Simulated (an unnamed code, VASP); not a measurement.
# Ca2Se in VASP and in the unnamed code

```
CELL_PARAMETERS angstrom
0.00000 3.52238 3.52238
3.52238 0.00000 3.52238
3.52238 3.52238 0.00000
ATOMIC_POSITIONS crystal
Ca 0.25000 0.25000 0.25000
Ca 0.75000 0.75000 0.75000
Se 0.00000 0.00000 0.00000
```

Alike in both runs: functional PBE; k mesh 12 × 12 × 12; occupations gaussian, width 0.1 eV; no spin polarisation.

The unnamed code relaxed the structure, and its values are those at the end. VASP's run is a single point on that final structure, the one shown.

|  | VASP | unnamed code |
| --- | --- | --- |
| version | VASP 6.6.1 | unnamed code |
| potentials or method | VASP PAW PBE potentials, release 64 (Ca_sv, Se) | scalar-relativistic, plane waves, PAW |
| plane-wave cutoff (eV) | 520 | 420 |
| valence electrons in the cell | 26 | 36 |

```tsv
	VASP	unnamed code	unnamed code less VASP
gap on the k mesh at the Fermi level (eV)	none	none	-
pressure (GPa)	0.1	0.0	-0.10
```

A gap of «none» marks a metal or a gap that the smearing closes. VASP's potentials hold 26 valence electrons a cell and the unnamed code's 36, so a difference there can come from the potentials and not from the codes.

Time and hardware:

- unnamed code: 15 s of wall time on 1 thread of an Intel Xeon 6975P-C (Granite Rapids), started by `dft run input.yaml --threads 1 --pin off --max-ram 2560MiB --backend cpu --events-out ev --progress --plain --runs-dir out`.

Each time is that of a single run on a shared host, so it is rough. The unnamed code's time covers its whole relaxation, of 4 steps. The unnamed code was a development build. These times show the scale of the cost.
